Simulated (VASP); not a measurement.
Set up this calculation in VASP 6.6.1, as the native input.

| Item | Value |
| --- | --- |
| Task | single point |
| Functional | PBEsol |
| Potentials or basis | VASP PAW PBE potentials, release 64 (P) |
| Cutoff | 400 eV |
| k mesh | 9 × 9 × 1 |
| Occupations | fermi-dirac, width 0.05 eV |
| Spin | no spin polarisation |
| Dipole correction | no |
| Further INCAR settings | ALGO = Normal; EDIFF = 1e-06; NBANDS = 18; NELMDL = -8 |

The structure of P lies in POSCAR:

```
P
1.0
    3.2852070000      0.0000000000      0.0000000000
    0.0000000000      4.4326900000      0.0000000000
    0.0000000000      0.0000000000     18.0000000000
P
4
Direct
    0.0000000000      0.0824850000      0.5587670000
    0.5000000000      0.4175160000      0.5587670000
    0.0000000000      0.9175160000      0.4412330000
    0.5000000000      0.5824850000      0.4412330000
```

One way to write it, as run:

INCAR

```
  ALGO = Normal
  EDIFF = 1E-6
  ENCUT = 400
  GGA = PS
  GGA_COMPAT = False
  ISIF = 2
  ISMEAR = -1
  LASPH = True
  LCHARG = False
  LREAL = False
  LWAVE = False
  NBANDS = 18
  NELM = 120
  NELMDL = -8
  PREC = Accurate
  SIGMA = 0.05
```

KPOINTS

```
k-points
0
Gamma
  9 9 1
```

Potentials or basis: VASP PAW PBE potentials, release 64 (P).

The run is started by

```bash
$ cat potpaw_PBE.64/P/POTCAR > POTCAR
$ mpirun -np 1 vasp_std > vasp.out
```

Results of the run:

```json
{
  "Largest force": "0.020 eV/Å",
  "Band gap on the k mesh": "0.71 eV"
}
```

Caveat: there is no dipole correction, which matters where the two faces differ; the PAW data sets were made with another functional, which shifts forces and pressure a little.

Run time: 89 s on 1 thread of Intel Xeon 8481C (shared host), peak memory 0.29 GiB.
